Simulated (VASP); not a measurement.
# Au (P6_3/mmc) in VASP: further runs

Au is run at these levels: r2SCAN; tasks: single point.

Program: VASP 6.6.1. These are calculated values, not measurements. Logs are shortened: lines on timing, memory, paths and dates and some standing lists are left out, and cuts for length are marked.

### Step 1. The cell of the first run

Symmetry: P6_3/mmc, No. 194, hexagonal system. The conventional cell has a = 2.910 Å, b = 2.910 Å, c = 4.943 Å, α = 90.00°, β = 90.00°, γ = 120.00°. Au (site symmetry -6m2) has 12 Au at 2.91 to 2.99 Å within 3.8 Å.

This isn't the form of Au at room conditions, which is fcc.

### Step 2. Single point, r2SCAN (18.13 Å³/atom)

Input file POSCAR:

```
Au
1.0
    2.9101360103      0.0000000000      0.0000000000
   -1.4550680051      2.5202517134      0.0000000000
    0.0000000000      0.0000000000      4.9425573764
Au
2
Direct
    0.3333333333      0.6666666667      0.7500000000
    0.6666666667      0.3333333333      0.2500000000
```

Input file INCAR.step1:

```
ALGO = Normal
EDIFF = 1E-4
ENCUT = 520
GGA = PE
ISMEAR = 0
LASPH = True
LCHARG = False
LREAL = False
LWAVE = True
NBANDS = 18
NELM = 80
PREC = Accurate
SIGMA = 0.1
```

Input file INCAR.step2:

```
ALGO = Normal
EDIFF = 1E-7
ENCUT = 520
ISIF = 2
ISMEAR = 0
ISTART = 1
LASPH = True
LCHARG = True
LELF = True
LMIXTAU = True
LREAL = False
LVHAR = True
LWAVE = False
METAGGA = R2SCAN
NBANDS = 18
NELM = 80
PREC = Accurate
SIGMA = 0.1
```

Input file KPOINTS:

```
k-points
0
Gamma
  18 18 10
```

Potentials or basis: VASP PAW PBE potentials, release 64 (Au).

The run is started by

```bash
$ cat potpaw_PBE.64/Au/POTCAR > POTCAR
$ cp INCAR.step1 INCAR
$ mpirun -np 1 vasp_std > vasp.out
$ cp INCAR.step2 INCAR
$ mpirun -np 1 vasp_std > vasp.out
```

OUTCAR:

```text
EDIFF = 1E-7
   ENCUT = 520
   ISIF = 2
   ISMEAR = 0
   ISTART = 1
   LASPH = True
   LREAL = False
   METAGGA = R2SCAN
   NELM = 80
   PREC = Accurate

 ion  position               nearest neighbor table
   1  0.333  0.667  0.750-   2 2.99   2 2.99   2 2.99   2 2.99   2 2.99   2 2.99
   2  0.667  0.333  0.250-   1 2.99   1 2.99   1 2.99   1 2.99   1 2.99   1 2.99

  LATTYP: Found a hexagonal cell.
 ALAT       =     2.9101360103
 C/A-ratio  =     1.6983939441

  Lattice vectors:

 A1 = (   2.9101360103,   0.0000000000,   0.0000000000)
 A2 = (  -1.4550680051,   2.5202517134,   0.0000000000)
 A3 = (   0.0000000000,   0.0000000000,   4.9425573764)

Analysis of symmetry for initial positions (statically):
=====================================================================
 Subroutine PRICEL returns:
 Original cell was already a primitive cell.

 Routine SETGRP: Setting up the symmetry group for a
 hexagonal supercell.

 Subroutine GETGRP returns: Found 24 space group operations
 (whereof 12 operations were pure point group operations)
 out of a pool of 24 trial point group operations.

The static configuration has the point symmetry D_3d.
 The point group associated with its full space group is D_6h.

Analysis of symmetry for dynamics (positions and initial velocities):
=====================================================================
 Subroutine PRICEL returns:
 Original cell was already a primitive cell.

 Routine SETGRP: Setting up the symmetry group for a
 hexagonal supercell.

 Subroutine GETGRP returns: Found 24 space group operations
 (whereof 12 operations were pure point group operations)
 out of a pool of 24 trial point group operations.

The dynamic configuration has the point symmetry D_3d.
 The point group associated with its full space group is D_6h.

 Subroutine INISYM returns: Found 24 space group operations
 (whereof 12 operations are pure point group operations),
 and found     1 'primitive' translations

----------------------------------------------------------------------------------------

                                     Primitive cell

  volume of cell :      36.2501

  direct lattice vectors                    reciprocal lattice vectors
     2.910136010  0.000000000  0.000000000     0.343626551  0.198392882  0.000000000
    -1.455068005  2.520251713  0.000000000     0.000000000  0.396785763  0.000000000
     0.000000000  0.000000000  4.942557376     0.000000000  0.000000000  0.202324409

  length of vectors
     2.910136010  2.910136010  4.942557376     0.396785763  0.396785763  0.202324409

  position of ions in fractional coordinates (direct lattice)
     0.333333333  0.666666667  0.750000000
     0.666666667  0.333333333  0.250000000

  ion indices of the primitive-cell ions
   primitive index   ion index
                 1           1
                 2           2

----------------------------------------------------------------------------------------

 KPOINTS: k-points

Automatic generation of k-mesh.
 Grid dimensions read from file:
 generate k-points for:   18   18   10

 Generating k-lattice:

  Cartesian coordinates                     Fractional coordinates (reciprocal lattice)
     0.019090364  0.011021827  0.000000000     0.055555556  0.000000000  0.000000000
     0.000000000  0.022043654  0.000000000     0.000000000  0.055555556  0.000000000
     0.000000000  0.000000000  0.020232441     0.000000000  0.000000000  0.100000000

  Length of vectors
     0.022043654  0.022043654  0.020232441

  Shift w.r.t. Gamma in fractional coordinates (k-lattice)
     0.000000000  0.000000000  0.000000000

 Subroutine IBZKPT returns following result:
 ===========================================

 Found    222 irreducible k-points:

 Following reciprocal coordinates:
            Coordinates               Weight
  0.000000  0.000000  0.000000      1.000000
  0.055556  0.000000  0.000000      6.000000
  0.111111  0.000000  0.000000      6.000000
  0.166667  0.000000  0.000000      6.000000
  0.222222  0.000000  0.000000      6.000000
  0.277778  0.000000  0.000000      6.000000
[... 16 lines left out ...]
  0.333333  0.111111  0.000000     12.000000
  0.388889  0.111111  0.000000     12.000000
 [... further k-points ...]
   k-points           NKPTS =    222   k-points in BZ     NKDIM =    222   number of bands    NBANDS=     18
   number of dos      NEDOS =    301   number of ions     NIONS =      2
   total plane-waves  NPLWV =  23040
   dimension x,y,z NGX =    24 NGY =   24 NGZ =   40
   dimension x,y,z NGXF=    48 NGYF=   48 NGZF=   80
   ions per type =               2
   NGX,Y,Z   is equivalent  to a cutoff of  13.71, 13.71, 13.45 a.u.
   NGXF,Y,Z  is equivalent  to a cutoff of  27.42, 27.42, 26.91 a.u.
 SYSTEM =  unknown system
   PREC   = accura    normal or accurate (medium, high low for compatibility)
   ISTART =      1    job   : 0-new  1-cont  2-samecut
   ICHARG =      0    charge: 1-file 2-atom 10-const
   ISPIN  =      1    spin polarized calculation?
   LNONCOLLINEAR =      F non collinear calculations
   LSORBIT =      F    spin-orbit coupling
   LASPH  =      T    aspherical Exc in radial PAW
   ENCUT  =  520.0 eV  38.22 Ry    6.18 a.u.   5.41  5.41  9.19*2*pi/ulx,y,z
   NELM   =     80;   NELMIN=  2; NELMDL=  0     # of ELM steps
   EDIFF  = 0.1E-06   stopping-criterion for ELM
   LREAL  =      F    real-space projection
   EDIFFG = 0.1E-05   stopping-criterion for IOM
   NSW    =      0    number of steps for IOM
   IBRION =     -1    ionic relax: 0-MD 1-quasi-New 2-CG
   NFREE  =      0    steps in history (QN), initial steepest desc. (CG)
   ISIF   =      2    stress and relaxation
   ISYM   =      2    0-nonsym 1-usesym 2-fastsym
   POTIM  = 0.5000    time-step for ionic-motion
   TEBEG  =    0.0;   TEEND  =   0.0 temperature during run
   PSTRESS=    0.0 pullay stress
   NELECT =      22.0000    total number of electrons
   NUPDOWN=      -1.0000    fix difference up-down
   EMIN   =  10.00;   EMAX   =-10.00  energy-range for DOS
   EFERMI =   0.00;   METHOD = LEGACY
   ISMEAR =     0;   SIGMA  =   0.10  broadening in eV -4-tet -1-fermi 0-gaus
   EFERMI_NEDOS =   21; number of points for ismear=-14 and -15
   IALGO  =     38    algorithm
   IMIX   =      4    mixing-type and parameters
     AMIX     =   0.40;   BMIX     =  1.00
     AMIX_MAG =   1.60;   BMIX_MAG =  1.00
  volume/ion in A,a.u.               =      18.13       122.31
  Fermi-wavevector in a.u.,A,eV,Ry     =   1.386052  2.619258 26.138686  1.921139
  Thomas-Fermi vector in A             =   2.510404
   LORBIT       =      0    0 simple, 1 ext, 2 COOP (PROOUT), +10 PAW based schemes
   METAGGA = R2SCAN    functional components
   LHFCALC =     F    Hartree Fock is set to
   AEXX    =    0.0000 exact exchange contribution
   IVDW    =     0    specifies the selected vdW correction
   LEPSILON=     F    determine dielectric tensor
   LRPA    =     F    only Hartree local field effects (RPA)
 non-spin polarized calculation
 Gauss-broadening in eV      SIGMA  =   0.10
  energy-cutoff  :      520.00
  volume of cell :       36.25
 maximum number of plane-waves:      1006
 NGX is ok and might be reduce to    24

 number of electron      22.0000002 magnetization

 Free energy of the ion-electron system (eV)
  ---------------------------------------------------
  ext. energy  EPLUGINS =         0.00000000
  ---------------------------------------------------
  free energy    TOTEN  =      -101.16254087 eV

  energy without entropy =     -101.15925836  energy(sigma->0) =     -101.16089962

 E-fermi :   8.3230     XC(G=0): -13.1879

 val. band max:        8.3154913462   @ k =   0.3889   0.0000   0.4000
 cond. band min:       8.3415134509   @ k =   0.2778   0.0556   0.3000
 fundamental gap:      0.0260221048
 Fermi energy:         8.3230201115

 k-point     1 :       0.0000    0.0000    0.0000
  band No.  band energies     occupation
      1      -1.0934      2.00000
      2       1.1798      2.00000
      3       3.4922      2.00000
      4       3.8074      2.00000
      5       3.8074      2.00000
      6       4.0773      2.00000
[... 10 lines left out ...]
     17      27.1748      0.00000
     18      27.1748      0.00000

 k-point     2 :       0.0556    0.0000    0.0000
  band No.  band energies     occupation
      1      -0.9955      2.00000
      2       1.2606      2.00000
      3       3.4750      2.00000
      4       3.8198      2.00000
      5       3.8701      2.00000
      6       4.0440      2.00000
[... 10 lines left out ...]
     17      26.6084      0.00000
     18      26.8111      0.00000

 k-point     3 :       0.1111    0.0000    0.0000
  band No.  band energies     occupation
      1      -0.7085      2.00000
      2       1.4875      2.00000
      3       3.4007      2.00000
      4       3.8613      2.00000
      5       3.9926      2.00000
      6       4.0545      2.00000
[... 10 lines left out ...]
     17      25.4630      0.00000
     18      27.0135      0.00000

 k-point     4 :       0.1667    0.0000    0.0000
  band No.  band energies     occupation
      1      -0.2545      2.00000
      2       1.8008      2.00000
      3       3.3000      2.00000
      4       3.7698      2.00000
      5       4.0430      2.00000
      6       4.1538      2.00000
[... 375 lines left out ...]
      4       3.5114      2.00000
      5       3.8249      2.00000
      6       3.8826      2.00000
[... 10 lines left out ...]
     17      22.6738      0.00000
     18      24.4714      0.00000

 k-point    23 :       0.3333    0.1111    0.0000
  band No.  band energies     occupation
      1       1.8999      2.00000
      2       2.0750      2.00000
      3       2.4803      2.00000
      4       3.7785      2.00000
      5       3.8936      2.00000
      6       4.1430      2.00000
[... 10 lines left out ...]
     17      21.5797      0.00000
     18      23.9236      0.00000

 k-point    24 :       0.3889    0.1111    0.0000
  band No.  band energies     occupation
      1       1.9523      2.00000
      2       2.0012      2.00000
      3       2.3339      2.00000
      4       3.7792      2.00000
      5       4.0188      2.00000
      6       4.1944      2.00000
[... 10 lines left out ...]
     17      20.6528      0.00000
     18      23.6027      0.00000

 [... further k-points ...]

------------------------ aborting loop because EDIFF is reached ----------------------------------------

  FORCE on cell =-STRESS in cart. coord.  units (eV):
  Direction    XX          YY          ZZ          XY          YZ          ZX
  --------------------------------------------------------------------------------------
  -------------------------------------------------------------------------------------
  Total       -0.8650301     -0.8650301     -0.8784341     -0.0000000      0.0000000      0.0000000
  in kB      -38.2325168    -38.2325168    -38.8249442     -0.0000000      0.0000000      0.0000000
  external PRESSURE =     -38.4299926 kB  Pullay stress =       0.0000000 kB

 VOLUME and BASIS-vectors are now :
 -----------------------------------------------------------------------------
  energy-cutoff  :      520.00
  volume of cell :       36.25
      direct lattice vectors                 reciprocal lattice vectors
     2.910136010  0.000000000  0.000000000     0.343626551  0.198392882  0.000000000
    -1.455068005  2.520251713  0.000000000     0.000000000  0.396785763  0.000000000
     0.000000000  0.000000000  4.942557376     0.000000000  0.000000000  0.202324409

 POSITION                                       TOTAL-FORCE (eV/Angst)
 -----------------------------------------------------------------------------------
     -0.00000      1.68017      3.70692         0.000000      0.000000      0.000000
      1.45507      0.84008      1.23564        -0.000000     -0.000000      0.000000
 -----------------------------------------------------------------------------------
    total drift:                               -0.000000      0.000000     -0.000000

  FREE ENERGIE OF THE ION-ELECTRON SYSTEM (eV)
  ---------------------------------------------------
  free  energy   TOTEN  =      -101.1625408748 eV

  energy  without entropy=     -101.1592583584  energy(sigma->0) =     -101.16089962
```

Wall time 2.9 min (1 thread of Intel Xeon 6975P-C (Granite Rapids), shared host); peak memory 0.25 GiB.

Results:

```yaml
Free_energy: -101.1625 eV
Pressure: -3.8 GPa
Band_gap_on_the_k_mesh: zero (bands 11 and 12 overlap by 6.95 eV)
```

Caveat: the cell stands under tension; the PAW data sets were made with another functional, which shifts forces and pressure a little; spin-orbit coupling is left out, which moves the levels of the heavy elements.

### Step 3. Single point, r2SCAN (18.65 Å³/atom)

This run uses another cell than the first one, of 18.65 Å³/atom.

Input file POSCAR:

```
Au
1.0
    2.9282564145      0.0000000000      0.0000000000
   -1.4641282072      2.5359444437      0.0000000000
    0.0000000000      0.0000000000      5.0237581936
Au
2
Direct
    0.3333333333      0.6666666667      0.7500000000
    0.6666666667      0.3333333333      0.2500000000
```

Input file INCAR.step1:

```
SYSTEM = Au
ALGO     = Normal         ! electronic algorithm
EDIFF    = 1E-4           ! SCF threshold, eV
ENCUT    = 520            ! plane-wave cutoff, eV
GGA      = PE             ! functional
ISMEAR   = 0              ! smearing method
LASPH    = .TRUE.         ! aspherical terms in the spheres
LCHARG   = .FALSE.        ! write CHGCAR
LREAL    = .FALSE.        ! projectors in reciprocal space
LWAVE    = .TRUE.         ! write WAVECAR
NBANDS   = 18             ! bands
NELM     = 60             ! most SCF steps
PREC     = Accurate       ! precision mode
SIGMA    = 0.1            ! smearing width, eV
```

Input file INCAR.step2:

```
SYSTEM = Au
ALGO     = Normal         ! electronic algorithm
EDIFF    = 1E-7           ! SCF threshold, eV
ENCUT    = 520            ! plane-wave cutoff, eV
ISIF     = 2              ! what is computed and relaxed
ISMEAR   = 0              ! smearing method
ISTART   = 1            
LASPH    = .TRUE.         ! aspherical terms in the spheres
LCHARG   = .FALSE.        ! write CHGCAR
LMIXTAU  = .TRUE.       
LREAL    = .FALSE.        ! projectors in reciprocal space
LWAVE    = .FALSE.        ! write WAVECAR
METAGGA  = R2SCAN         ! meta-GGA
NBANDS   = 18             ! bands
NELM     = 60             ! most SCF steps
PREC     = Accurate       ! precision mode
SIGMA    = 0.1            ! smearing width, eV
```

Input file KPOINTS:

```
k-points
0
G
  18 18 10
  0 0 0
```

Potentials or basis: VASP PAW PBE potentials, release 64 (Au).

The run is started by

```bash
$ cat potpaw_PBE.64/Au/POTCAR > POTCAR
$ cp INCAR.step1 INCAR
$ mpirun -np 1 vasp_std > vasp.out
$ cp INCAR.step2 INCAR
$ mpirun -np 1 vasp_std > vasp.out
```

It took 2.9 min on 1 thread of Intel Xeon 6975P-C (Granite Rapids), shared host; peak memory 0.26 GiB.

Results (log left out):

- Free energy: -101.1263 eV
- Pressure: -7.2 GPa
- Band gap on the k mesh: zero (bands 11 and 12 overlap by 6.77 eV)

Stress tensor (GPa, compression positive):
```
-7.14  0.00  0.00
 0.00 -7.14  0.00
 0.00  0.00 -7.22
```

Levels at points of the mesh, in eV from the Fermi level:
| k point | band 9 | band 10 | band 11 | band 12 | band 13 | band 14 |
| --- | --- | --- | --- | --- | --- | --- |
| (0.00, 0.00, 0.00) | -3.41 | -2.30 | -2.30 | -0.66 | 2.06 | 15.58 |
| (0.50, 0.00, 0.00) | -1.94 | -1.81 | 0.51 | 1.55 | 5.67 | 6.91 |
| (0.00, 0.00, 0.50) | -2.70 | -2.70 | -2.70 | -2.70 | 10.05 | 10.05 |
| (0.50, 0.00, 0.50) | -1.86 | -1.86 | 0.84 | 0.84 | 3.72 | 3.72 |

Caveat: the cell stands under tension; the PAW data sets were made with another functional, which shifts forces and pressure a little; spin-orbit coupling is left out, which moves the levels of the heavy elements.

### Step 4. Single point, r2SCAN (19.36 Å³/atom)

This run uses another cell than the first one, of 19.36 Å³/atom.

Input file POSCAR:

```
Au
1.0
    2.9505162945      0.0000000000      0.0000000000
   -1.4752581472      2.5552220653      0.0000000000
    0.0000000000      0.0000000000      5.1349677359
Au
2
Direct
    0.3333333333      0.6666666667      0.7500000000
    0.6666666667      0.3333333333      0.2500000000
```

Input file INCAR.step1:

```
SYSTEM = Au
PREC     = Accurate       ! precision mode
ENCUT    = 520            ! plane-wave cutoff, eV
ISMEAR   = 0              ! smearing method
SIGMA    = 0.1            ! smearing width, eV
LREAL    = .FALSE.        ! projectors in reciprocal space
LASPH    = .TRUE.         ! aspherical terms in the spheres
NELM     = 60             ! most SCF steps
NBANDS   = 18             ! bands
GGA      = PE             ! functional
ALGO     = Normal         ! electronic algorithm
EDIFF    = 1E-4           ! SCF threshold, eV
LWAVE    = .TRUE.         ! write WAVECAR
LCHARG   = .FALSE.        ! write CHGCAR
```

Input file INCAR.step2:

```
SYSTEM = Au
PREC     = Accurate       ! precision mode
ENCUT    = 520            ! plane-wave cutoff, eV
EDIFF    = 1E-6           ! SCF threshold, eV
ISMEAR   = 0              ! smearing method
SIGMA    = 0.1            ! smearing width, eV
LREAL    = .FALSE.        ! projectors in reciprocal space
LASPH    = .TRUE.         ! aspherical terms in the spheres
NELM     = 60             ! most SCF steps
ALGO     = Normal         ! electronic algorithm
ISIF     = 2              ! what is computed and relaxed
LWAVE    = .FALSE.        ! write WAVECAR
LCHARG   = .FALSE.        ! write CHGCAR
METAGGA  = R2SCAN         ! meta-GGA
LMIXTAU  = .TRUE.       
NBANDS   = 18             ! bands
ISTART   = 1
```

Input file KPOINTS:

```
Automatic mesh
0
G
  18 18 10
  0 0 0
```

The run is started by

```bash
$ cat potpaw_PBE.64/Au/POTCAR > POTCAR
$ cp INCAR.step1 INCAR
$ mpirun -np 1 vasp_std > vasp.out
$ cp INCAR.step2 INCAR
$ mpirun -np 1 vasp_std > vasp.out
```

Run time: 3.5 min. Hardware: 1 thread of Intel Xeon 6975P-C (Granite Rapids), shared host; peak memory 0.26 GiB.

It converged, with:

```yaml
Free_energy: -101.0481 eV
Pressure: -10.6 GPa
Band_gap_on_the_k_mesh: zero (bands 11 and 12 overlap by 6.55 eV)
```

Levels at points of the mesh, in eV from the Fermi level:
```tsv
k point	band 9	band 10	band 11	band 12	band 13	band 14
(0.00, 0.00, 0.00)	-3.26	-2.29	-2.29	-0.57	1.71	15.59
(0.50, 0.00, 0.00)	-1.90	-1.79	0.55	1.52	5.46	6.56
(0.00, 0.00, 0.50)	-2.65	-2.65	-2.65	-2.65	9.49	9.49
(0.50, 0.00, 0.50)	-1.84	-1.84	0.93	0.93	3.55	3.55
```

Caveat: the cell stands under tension; the PAW data sets were made with another functional, which shifts forces and pressure a little; spin-orbit coupling is left out, which moves the levels of the heavy elements.

### Step 5. Summary

| cell | gap on the mesh (eV) | pressure (GPa) |
| --- | --- | --- |
| a = 2.910, b = 2.910, c = 4.943 Å, angles 90.0, 90.0, 120.0°, 2 atoms | none | -3.8 |
| a = 2.928, b = 2.928, c = 5.024 Å, angles 90.0, 90.0, 120.0°, 2 atoms | none | -7.2 |
| a = 2.951, b = 2.951, c = 5.135 Å, angles 90.0, 90.0, 120.0°, 2 atoms | none | -10.6 |

Alike in all rows: task single point; level r2SCAN; potentials or basis VASP PAW PBE potentials, release 64 (Au); no spin polarisation; k mesh 18 × 18 × 10; cutoff (eV) 520; smearing gaussian 0.1 eV.

Caveats: the cell stands under tension; the PAW data sets were made with another functional, which shifts forces and pressure a little; spin-orbit coupling is left out, which moves the levels of the heavy elements.

Total energies depend on the potentials used, so only differences within one code and one set of settings carry meaning.

The gap in the log of VASP goes by the Fermi energy; the results here count the filled bands.